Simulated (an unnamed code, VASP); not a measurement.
One calculation of HfOs, two programs

```
Hf Os
1.0
     3.23900    0.01620    0.01620
     0.01620    3.23900    0.01620
     0.01620    0.01620    3.23900
Hf Os
1 1
Direct
  0.00000 0.00000 0.00000
  0.50000 0.50000 0.50000
```

Change from the starting cell: equal xy, yz and zx shear strains of +1 %, crystal datasets.

Alike in both runs: task electric field gradients; functional PBEsol; k mesh 10 × 10 × 10; occupations fermi-dirac, width 0.05 eV; no spin polarisation.

|  | VASP | unnamed code |
| --- | --- | --- |
| version | VASP 6.6.1 | unnamed code |
| potentials or method | VASP PAW PBE potentials, release 64 (Hf_pv, Os), cutoff 520 eV | all-electron PAW with datasets made for the crystal, scalar-relativistic |

```tsv
	VASP	unnamed code	unnamed code less VASP
pressure (GPa)	-4.4	-3.5	+0.98
traceless stress, the component that is largest in VASP (GPa)	-1.06	-1.08	-0.019
size of Vzz on the site where it differs most (V/Å²)	0.3	5.9	+5.53
```

VASP's potentials were made for PBE, not for PBEsol. The unnamed code ran all-electron here, and VASP with PAW potentials.

Spin-orbit coupling is off throughout.

Run times:

|  | VASP | unnamed code |
| --- | --- | --- |
| wall time | not given | 62 s |
| run on | 1 core | 1 thread |
| processor | Intel Xeon Platinum 8259CL (Skylake/Cascade Lake) | Intel Xeon Platinum 8488C (Sapphire Rapids) |
| launch command | `mpirun -np 1 vasp_std > vasp.out` | `dft run input.yaml --threads 1 --pin off --max-ram 3072MiB --backend cpu --events-out ev --progress --plain --runs-dir out` |

Each run was timed once on a shared host, so it is rough. A time includes anything else that the run computed. The unnamed code was a development build.
